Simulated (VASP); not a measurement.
# Si16N (a cell with a defect) in VASP: a series of runs

Si16N (a cell with a defect) is run at these levels: PBEsol; tasks: single point.

All numbers are computed with VASP 6.6.1; they aren't measurements. Logs are shortened: lines on timing, memory, paths and dates and some standing lists are left out, and cuts for length are marked.

### 1 The cell of the first run

The cell holds a defect, 17 atoms: a = 7.679 Å, b = 7.679 Å, c = 7.679 Å, α = 60.00°, β = 60.00°, γ = 60.00°.

### 2 Single point, PBEsol, collinear spin, zero start

The input, INCAR:

```
SYSTEM = Si16N
PREC = Accurate
ENCUT = 520
EDIFF = 1E-7
ISMEAR = 0
SIGMA = 0.05
LREAL = Auto
LASPH = .TRUE.
NELM = 150
ALGO = Normal
ISIF = 2
LWAVE = .FALSE.
LCHARG = .TRUE.
ISPIN = 2
MAGMOM = 0 0 0 0 0 0 0 0 0 0 0 0 0 0 0 0 0
LORBIT = 11
GGA = PS
LELF = .TRUE.
LVHAR = .TRUE.
NBANDS = 52
```

The input, KPOINTS:

```
regular mesh
0
G
  2 2 2
  0 0 0
```

The input, POSCAR:

```
Si16N
1.0
    0.0000000000      5.4300000000      5.4300000000
    5.4300000000      0.0000000000      5.4300000000
    5.4300000000      5.4300000000      0.0000000000
Si N
16 1
Direct
    0.0135285451     -0.0151141805     -0.0156666667
    0.1602999079      0.1302378453      0.0532787293
   -0.0270034070      0.0442995396      0.5010755985
    0.1343004604      0.1341772560      0.6154461326
   -0.0206053407      0.4964318600      0.0453458564
    0.1364522099      0.6159282689      0.1368531308
    0.0104020258      0.5071414365      0.5114453039
    0.1174067219      0.6435091160      0.6421809392
    0.5112180479      0.0075252302      0.0201513812
    0.6422804788      0.1342705341      0.1358613260
    0.5076614180     -0.0037975138      0.5090781768
    0.6079725599      0.1259084715      0.6520456722
    0.5094614180      0.5073803867     -0.0009586556
    0.6084529466      0.6404072744      0.1393700737
    0.4937184162      0.5005926335      0.5139313076
    0.6355876611      0.6225635359      0.6246480663
    0.9530655617      0.2408121547      0.2498128913
```

Potentials or basis: VASP PAW PBE potentials, release 64 (Si, N).

Run with:

```console
$ cat potpaw_PBE.64/Si/POTCAR potpaw_PBE.64/N/POTCAR > POTCAR
$ mpirun -np 1 vasp_std > vasp.out
```

OUTCAR:

```text
SYSTEM = Si16N
   PREC = Accurate
   ENCUT = 520
   EDIFF = 1E-7
   ISMEAR = 0
   LREAL = Auto
   LASPH = .TRUE.
   NELM = 150
   ISIF = 2
   ISPIN = 2
   LORBIT = 11
   GGA = PS

 ion  position               nearest neighbor table
   1  0.014  0.985  0.984-   2 2.29   4 2.32   6 2.32  10 2.35
   2  0.160  0.130  0.053-  17 1.75   9 2.29   1 2.29   5 2.42   3 2.84
   3  0.973  0.044  0.501-  17 1.78  12 2.31   4 2.31   8 2.52   2 2.84
   4  0.134  0.134  0.615-   3 2.31   1 2.32   7 2.34  11 2.34
   5  0.979  0.496  0.045-  17 1.83   6 2.32  14 2.33   2 2.42   8 2.53
   6  0.136  0.616  0.137-   5 2.32   1 2.32  13 2.34   7 2.35
   7  0.010  0.507  0.511-   4 2.34   8 2.35   6 2.35  16 2.35
   8  0.117  0.644  0.642-   7 2.35  15 2.36   3 2.52   5 2.53
   9  0.511  0.008  0.020-   2 2.29  14 2.31  12 2.32  10 2.34
  10  0.642  0.134  0.136-   9 2.34  13 2.34  11 2.35   1 2.35
  11  0.508  0.996  0.509-  16 2.34   4 2.34  12 2.34  10 2.35
  12  0.608  0.126  0.652-   3 2.31   9 2.32  11 2.34  15 2.35
  13  0.509  0.507  0.999-  14 2.34   6 2.34  10 2.34  16 2.35
  14  0.608  0.640  0.139-   9 2.31   5 2.33  13 2.34  15 2.35
  15  0.494  0.501  0.514-  14 2.35  12 2.35  16 2.35   8 2.36
  16  0.636  0.623  0.625-  11 2.34  13 2.35  15 2.35   7 2.35
  17  0.953  0.241  0.250-   2 1.75   3 1.78   5 1.83

  LATTYP: Found a face centered cubic cell.
 ALAT       =    10.8600000000

  Lattice vectors:

 A1 = (   0.0000000000,   5.4300000000,   5.4300000000)
 A2 = (   5.4300000000,   0.0000000000,   5.4300000000)
 A3 = (   5.4300000000,   5.4300000000,   0.0000000000)

Analysis of symmetry for initial positions (statically):
=====================================================================
 Subroutine PRICEL returns:
 Original cell was already a primitive cell.

 Routine SETGRP: Setting up the symmetry group for a
 face centered cubic supercell.

 Subroutine GETGRP returns: Found  1 space group operations
 (whereof  1 operations were pure point group operations)
 out of a pool of 48 trial point group operations.

The static configuration has the point symmetry C_1 .

Analysis of symmetry for dynamics (positions and initial velocities):
=====================================================================
 Subroutine PRICEL returns:
 Original cell was already a primitive cell.

 Routine SETGRP: Setting up the symmetry group for a
 face centered cubic supercell.

 Subroutine GETGRP returns: Found  1 space group operations
 (whereof  1 operations were pure point group operations)
 out of a pool of 48 trial point group operations.

The dynamic configuration has the point symmetry C_1 .

Analysis of structural, dynamic, and magnetic symmetry:
=====================================================================
 Subroutine PRICEL returns:
 Original cell was already a primitive cell.

 Routine SETGRP: Setting up the symmetry group for a
 face centered cubic supercell.

 Subroutine GETGRP returns: Found  1 space group operations
 (whereof  1 operations were pure point group operations)
 out of a pool of 48 trial point group operations.

The overall configuration has the point symmetry C_1 .

 Subroutine INISYM returns: Found  1 space group operations
 (whereof  1 operations are pure point group operations),
 and found     1 'primitive' translations

----------------------------------------------------------------------------------------

                                     Primitive cell

  volume of cell :     320.2060

  direct lattice vectors                    reciprocal lattice vectors
     0.000000000  5.430000000  5.430000000    -0.092081031  0.092081031  0.092081031
     5.430000000  0.000000000  5.430000000     0.092081031 -0.092081031  0.092081031
     5.430000000  5.430000000  0.000000000     0.092081031  0.092081031 -0.092081031

  length of vectors
     7.679179644  7.679179644  7.679179644     0.159489025  0.159489025  0.159489025

  position of ions in fractional coordinates (direct lattice)
     0.013528545  0.984885820  0.984333333
     0.160299908  0.130237845  0.053278729
     0.972996593  0.044299540  0.501075599
     0.134300460  0.134177256  0.615446133
     0.979394659  0.496431860  0.045345856
     0.136452210  0.615928269  0.136853131
[... 9 lines left out ...]
     0.635587661  0.622563536  0.624648066
     0.953065562  0.240812155  0.249812891

  ion indices of the primitive-cell ions
   primitive index   ion index
                 1           1
[... 61 lines left out ...]
 SYSTEM =  Si16N
   PREC   = accura    normal or accurate (medium, high low for compatibility)
   ISTART =      0    job   : 0-new  1-cont  2-samecut
   ICHARG =      2    charge: 1-file 2-atom 10-const
   ISPIN  =      2    spin polarized calculation?
   LNONCOLLINEAR =      F non collinear calculations
   LSORBIT =      F    spin-orbit coupling
   LASPH  =      T    aspherical Exc in radial PAW
   ENCUT  =  520.0 eV  38.22 Ry    6.18 a.u.  14.28 14.28 14.28*2*pi/ulx,y,z
   NELM   =    150;   NELMIN=  2; NELMDL= -5     # of ELM steps
   EDIFF  = 0.1E-06   stopping-criterion for ELM
   LREAL  =      T    real-space projection
   EDIFFG = 0.1E-05   stopping-criterion for IOM
   NSW    =      0    number of steps for IOM
   IBRION =     -1    ionic relax: 0-MD 1-quasi-New 2-CG
   NFREE  =      0    steps in history (QN), initial steepest desc. (CG)
   ISIF   =      2    stress and relaxation
   ISYM   =      2    0-nonsym 1-usesym 2-fastsym
   POTIM  = 0.5000    time-step for ionic-motion
   TEBEG  =    0.0;   TEEND  =   0.0 temperature during run
   PSTRESS=    0.0 pullay stress
   NELECT =      69.0000    total number of electrons
   NUPDOWN=      -1.0000    fix difference up-down
   EMIN   =  10.00;   EMAX   =-10.00  energy-range for DOS
   EFERMI =   0.00;   METHOD = LEGACY
   ISMEAR =     0;   SIGMA  =   0.05  broadening in eV -4-tet -1-fermi 0-gaus
   EFERMI_NEDOS =   21; number of points for ismear=-14 and -15
   IALGO  =     38    algorithm
   IMIX   =      4    mixing-type and parameters
     AMIX     =   0.40;   BMIX     =  1.00
     AMIX_MAG =   1.60;   BMIX_MAG =  1.00
  volume/ion in A,a.u.               =      18.84       127.11
  Fermi-wavevector in a.u.,A,eV,Ry     =   0.981480  1.854728 13.106528  0.963303
  Thomas-Fermi vector in A             =   2.112490
   LORBIT       =     11    0 simple, 1 ext, 2 COOP (PROOUT), +10 PAW based schemes
   GGA     = PS    functional components
   LHFCALC =     F    Hartree Fock is set to
   AEXX    =    0.0000 exact exchange contribution
   IVDW    =     0    specifies the selected vdW correction
   LEPSILON=     F    determine dielectric tensor
   LRPA    =     F    only Hartree local field effects (RPA)
 spin polarized calculation
 Gauss-broadening in eV      SIGMA  =   0.05
  energy-cutoff  :      520.00
  volume of cell :      320.21
 maximum number of plane-waves:      8646
 NGX is ok and might be reduce to    60

 number of electron      69.0000000 magnetization       0.0000005

 number of electron      69.0000000 magnetization      -0.0014794

 Free energy of the ion-electron system (eV)
  ---------------------------------------------------
  ext. energy  EPLUGINS =         0.00000000
  ---------------------------------------------------
  free energy    TOTEN  =       -97.95225855 eV

  energy without entropy =      -97.94382161  energy(sigma->0) =      -97.94804008

 E-fermi :   6.1523     XC(G=0):  -9.6933

 val. band max:        6.1455129019   @ k =   0.5000   0.5000   0.0000
 cond. band min:       6.1699426372   @ k =   0.5000   0.0000   0.0000
 fundamental gap:      0.0244297353
 Fermi energy:         6.1523091756

 spin component 1

 k-point     1 :       0.0000    0.0000    0.0000
  band No.  band energies     occupation
      1     -10.5178      1.00000
      2      -5.7464      1.00000
      3      -4.2230      1.00000
      4      -3.7970      1.00000
      5      -3.7653      1.00000
      6      -3.1449      1.00000
[... 381 lines left out ...]
     45       9.9655      0.00000
     46      10.1221      0.00000
 Fermi energy:         6.1523091756

 spin component 2

 k-point     1 :       0.0000    0.0000    0.0000
  band No.  band energies     occupation
      1     -10.5181      1.00000
      2      -5.7464      1.00000
      3      -4.2231      1.00000
      4      -3.7971      1.00000
      5      -3.7654      1.00000
      6      -3.1450      1.00000
[... 381 lines left out ...]
     45       9.9655      0.00000
     46      10.1220      0.00000
 [bands above 46 left out]

------------------------ aborting loop because EDIFF is reached ----------------------------------------

  FORCE on cell =-STRESS in cart. coord.  units (eV):
  Direction    XX          YY          ZZ          XY          YZ          ZX
  --------------------------------------------------------------------------------------
  -------------------------------------------------------------------------------------
  Total        7.3776773      2.3596949      1.6820168      0.6772378      2.5138739      0.4573949
  in kB       36.9148201     11.8069288      8.4161105      3.3886155     12.5783767      2.2886132
  external PRESSURE =      19.0459531 kB  Pullay stress =       0.0000000 kB

 VOLUME and BASIS-vectors are now :
 -----------------------------------------------------------------------------
  energy-cutoff  :      520.00
  volume of cell :      320.21
      direct lattice vectors                 reciprocal lattice vectors
     0.000000000  5.430000000  5.430000000    -0.092081031  0.092081031  0.092081031
     5.430000000  0.000000000  5.430000000     0.092081031 -0.092081031  0.092081031
     5.430000000  5.430000000  0.000000000     0.092081031  0.092081031 -0.092081031

 POSITION                                       TOTAL-FORCE (eV/Angst)
 -----------------------------------------------------------------------------------
     10.69286      5.41839      5.42139        -0.048293     -0.031297     -0.030152
      0.99650      1.15973      1.57762        -0.121738     -0.132306      0.085894
      2.96139      8.00421      5.52392         0.048765      0.050904     -0.031543
      4.07046      4.07112      1.45783        -0.004530      0.007732      0.030032
      2.94185      5.56434      8.01374         0.036010     -0.017557      0.045699
      4.08760      1.48405      4.08543         0.007854      0.030365      0.005937
[... 9 lines left out ...]
      6.77236      6.84308      6.83176         0.037166     -0.002180     -0.004525
      2.66409      6.53163      6.48276        -0.350833      0.126485      0.083824
 -----------------------------------------------------------------------------------
    total drift:                               -0.004102     -0.001737     -0.001457

  FREE ENERGIE OF THE ION-ELECTRON SYSTEM (eV)
  ---------------------------------------------------
  free  energy   TOTEN  =       -97.9522585540 eV

  energy  without entropy=      -97.9438216065  energy(sigma->0) =      -97.94804008

 total charge

# of ion       s       p       d       tot
------------------------------------------
    1        0.751   0.967   0.000   1.719
    2        0.765   0.925   0.000   1.689
    3        0.752   0.897   0.000   1.649
    4        0.745   0.967   0.000   1.713
    5        0.735   0.899   0.000   1.634
    6        0.746   0.961   0.000   1.708
[... 9 lines left out ...]
   16        0.739   0.956   0.000   1.695
   17        1.259   2.548   0.000   3.806
--------------------------------------------------
tot         13.229  17.616   0.000  30.845

 magnetization (x)

# of ion       s       p       d       tot
------------------------------------------
    1       -0.000  -0.000   0.000  -0.000
    2       -0.000  -0.000   0.000  -0.000
    3       -0.000  -0.000   0.000  -0.000
    4       -0.000  -0.000   0.000  -0.000
    5       -0.000  -0.000   0.000  -0.000
    6       -0.000  -0.000   0.000  -0.000
[... 9 lines left out ...]
   16       -0.000  -0.000   0.000  -0.000
   17       -0.000  -0.000   0.000  -0.000
--------------------------------------------------
tot         -0.000  -0.001   0.000  -0.001
```

Run time: 5.5 min. Hardware: 1 thread of Intel Xeon 6975P-C (Granite Rapids), shared host; peak memory 0.73 GiB.

What came out:

| Quantity | Value |
| --- | --- |
| Free energy | -97.9523 eV |
| Pressure | 1.9 GPa |
| Largest force | 0.382 eV/Å |
| Net moment | 0.00 μB per cell |
| Valence electrons inside the program's atomic spheres | Si 1.72, 1.69, 1.65, 1.71, 1.63, 1.70, 1.73 (each value once); N 3.81 |

Forces in eV/Å, atoms in the order of the input:
```
Si  -0.048 -0.031 -0.030
Si  -0.122 -0.132  0.086
Si   0.049  0.051 -0.032
Si  -0.005  0.008  0.030
Si   0.036 -0.018  0.046
Si   0.008  0.030  0.006
Si   0.019 -0.013 -0.023
Si   0.075 -0.053 -0.047
Si  -0.011  0.012 -0.027
Si  -0.015 -0.007 -0.010
Si   0.017  0.014  0.036
Si   0.043 -0.023  0.048
Si   0.018  0.036  0.005
Si   0.040  0.079 -0.058
Si   0.209 -0.078 -0.109
Si   0.037 -0.002 -0.005
N   -0.351  0.126  0.084
```

Stress tensor (GPa, compression positive):
```
3.69 0.34 0.23
0.34 1.18 1.26
0.23 1.26 0.84
```

Levels at points of the mesh, in eV from the Fermi level:
Spin up:
```csv
k point,band 32,band 33,band 34,band 35,band 36,band 37
"(0.00, 0.00, 0.00)",-0.74,-0.38,-0.29,-0.23,0.15,0.42
"(0.50, 0.00, 0.00)",-1.11,-1.03,-0.94,0.02,0.92,1.09
"(0.00, 0.50, 0.00)",-1.27,-1.05,-0.72,0.29,0.96,1.16
"(0.00, 0.00, 0.50)",-1.15,-0.90,-0.64,-0.09,0.87,1.14
"(0.50, 0.50, 0.50)",-1.07,-1.02,-0.85,0.04,0.92,1.04
"(0.50, 0.50, 0.00)",-1.55,-1.45,-1.08,-0.01,1.03,1.31
"(0.00, 0.50, 0.50)",-1.59,-1.55,-0.52,-0.28,0.89,1.14
"(0.50, 0.00, 0.50)",-1.58,-1.52,-1.02,0.22,1.02,1.30
```
Spin down:
```tsv
k point	band 30	band 31	band 32	band 33	band 34	band 35	band 36	band 37	band 38	band 39
(0.00, 0.00, 0.00)	-1.31	-1.25	-0.74	-0.38	-0.29	-0.23	0.15	0.42	0.61	0.64
(0.50, 0.00, 0.00)	-1.63	-1.29	-1.11	-1.03	-0.94	0.02	0.92	1.09	1.21	1.36
(0.00, 0.50, 0.00)	-1.68	-1.51	-1.27	-1.05	-0.73	0.29	0.96	1.16	1.18	1.29
(0.00, 0.00, 0.50)	-1.64	-1.50	-1.15	-0.90	-0.64	-0.09	0.87	1.14	1.24	1.33
(0.50, 0.50, 0.50)	-1.71	-1.24	-1.07	-1.02	-0.85	0.04	0.92	1.04	1.20	1.23
(0.50, 0.50, 0.00)	-1.88	-1.75	-1.55	-1.45	-1.08	-0.01	1.03	1.31	2.06	2.10
(0.00, 0.50, 0.50)	-1.85	-1.65	-1.59	-1.55	-0.52	-0.28	0.89	1.14	1.80	1.93
(0.50, 0.00, 0.50)	-1.89	-1.74	-1.58	-1.52	-1.02	0.22	1.02	1.30	2.02	2.14
```

Caveat: the k points lie up to 0.50 Å⁻¹ apart; no moment was typed at the start, so none could form; the PAW data sets were made with another functional, which shifts forces and pressure a little.

### 3 Single point, PBEsol, collinear spin, zero start

The input, INCAR:

```
ALGO = Normal ; EDIFF = 1E-7
ENCUT = 520 ; GGA = PS
ISIF = 2 ; ISMEAR = 0
ISPIN = 2 ; LASPH = True
LCHARG = False ; LORBIT = 11
LREAL = Auto ; LWAVE = False
MAGMOM = 0 0 0 0 0 0 0 0 0 0 0 0 0 0 0 0 0 ; NBANDS = 52
NELM = 150 ; PREC = Accurate
SIGMA = 0.05
```

The input, KPOINTS:

```
k-points
0
Gamma
  2 2 2
```

The input, POSCAR:

```
Si16N
1.0
    0.0000000000      5.4300000000      5.4300000000
    5.4300000000      0.0000000000      5.4300000000
    5.4300000000      5.4300000000      0.0000000000
Si N
16 1
Direct
   -0.0154340700      0.0004836096     -0.0168561694
    0.1631984346      0.0202862799      0.1358422652
    0.0044731123      0.0214373849      0.4914095764
    0.1368255985      0.1346034991      0.6181806630
   -0.0110613260      0.4996316759      0.0489996317
    0.1271278085      0.6359445672      0.1419545120
    0.0018970534      0.5088445672      0.5158727440
    0.1193867403      0.6198388582      0.6625837937
    0.5118649171      0.0136197974     -0.0205941989
    0.6115271639      0.1447116943      0.1234115101
    0.5098391344      0.0096906998      0.4963013812
    0.6327679558      0.1459372007      0.6107438306
    0.5021990792      0.5185294659      0.0067303867
    0.6223915285      0.6467924494      0.1341169429
    0.4929935543      0.5199830571      0.5079208103
    0.6272126151      0.6357947514      0.6329722836
    1.0177710866      0.2364528545      0.2231583794
```

Potentials or basis: VASP PAW PBE potentials, release 64 (Si, N).

Run with:

```console
$ cat potpaw_PBE.64/Si/POTCAR potpaw_PBE.64/N/POTCAR > POTCAR
$ mpirun -np 1 vasp_std > vasp.out
```

Run time: 4.4 min. Hardware: 1 thread of Intel Xeon 6975P-C (Granite Rapids), shared host; peak memory 0.72 GiB.

Results (log left out):

| Item | Value |
| --- | --- |
| Free energy | -98.0245 eV |
| Pressure | 2.1 GPa |
| Largest force | 0.263 eV/Å |
| Net moment | 0.00 μB per cell |
| Valence electrons inside the program's atomic spheres | Si 1.73, 1.71, 1.63, 1.70, 1.68, 1.69, 1.65, 1.72 (each value once); N 3.81 |

Forces in eV/Å, atoms in the order of the input:
```
Si  -0.037 -0.005 -0.024
Si  -0.182 -0.118  0.147
Si   0.155 -0.172  0.125
Si   0.045  0.002  0.040
Si  -0.043  0.070 -0.054
Si  -0.030  0.017 -0.024
Si   0.041  0.006  0.044
Si   0.101 -0.105  0.090
Si  -0.007  0.127 -0.021
Si   0.020  0.048  0.002
Si   0.005  0.018 -0.030
Si   0.079 -0.007 -0.101
Si  -0.027 -0.011 -0.009
Si  -0.062  0.046 -0.043
Si   0.019 -0.028 -0.045
Si  -0.035 -0.007 -0.020
N   -0.042  0.118 -0.079
```

Stress tensor (GPa, compression positive):
```
 4.10 -0.07 -0.17
-0.07  1.18  0.58
-0.17  0.58  1.16
```

Levels at points of the mesh, in eV from the Fermi level:
Spin up:
| k point | band 32 | band 33 | band 34 | band 35 | band 36 | band 37 |
| --- | --- | --- | --- | --- | --- | --- |
| (0.00, 0.00, 0.00) | -0.75 | -0.40 | -0.30 | -0.21 | 0.15 | 0.56 |
| (0.50, 0.00, 0.00) | -1.00 | -0.94 | -0.72 | -0.24 | 1.01 | 1.16 |
| (0.00, 0.50, 0.00) | -1.07 | -0.82 | -0.21 | -0.15 | 0.84 | 1.14 |
| (0.00, 0.00, 0.50) | -1.06 | -0.98 | -0.53 | 0.27 | 0.90 | 1.25 |
| (0.50, 0.50, 0.50) | -1.01 | -0.97 | -0.70 | -0.19 | 1.00 | 1.05 |
| (0.50, 0.50, 0.00) | -1.50 | -1.37 | -0.88 | 0.19 | 1.07 | 1.42 |
| (0.00, 0.50, 0.50) | -1.52 | -1.49 | -0.57 | 0.25 | 0.85 | 1.21 |
| (0.50, 0.00, 0.50) | -1.50 | -1.41 | -0.93 | 0.24 | 1.06 | 1.41 |
Spin down:
```tsv
k point	band 32	band 33	band 34	band 35	band 36	band 37
(0.00, 0.00, 0.00)	-0.75	-0.40	-0.30	-0.21	0.15	0.56
(0.50, 0.00, 0.00)	-1.00	-0.94	-0.72	-0.24	1.01	1.16
(0.00, 0.50, 0.00)	-1.07	-0.82	-0.21	-0.15	0.84	1.14
(0.00, 0.00, 0.50)	-1.06	-0.98	-0.53	0.27	0.90	1.25
(0.50, 0.50, 0.50)	-1.01	-0.97	-0.70	-0.19	1.00	1.05
(0.50, 0.50, 0.00)	-1.50	-1.37	-0.88	0.19	1.07	1.42
(0.00, 0.50, 0.50)	-1.52	-1.49	-0.57	0.25	0.85	1.21
(0.50, 0.00, 0.50)	-1.50	-1.41	-0.93	0.24	1.06	1.41
```

Caveat: the k points lie up to 0.50 Å⁻¹ apart; no moment was typed at the start, so none could form; the PAW data sets were made with another functional, which shifts forces and pressure a little.

(Part 1 of 3 ends here.)
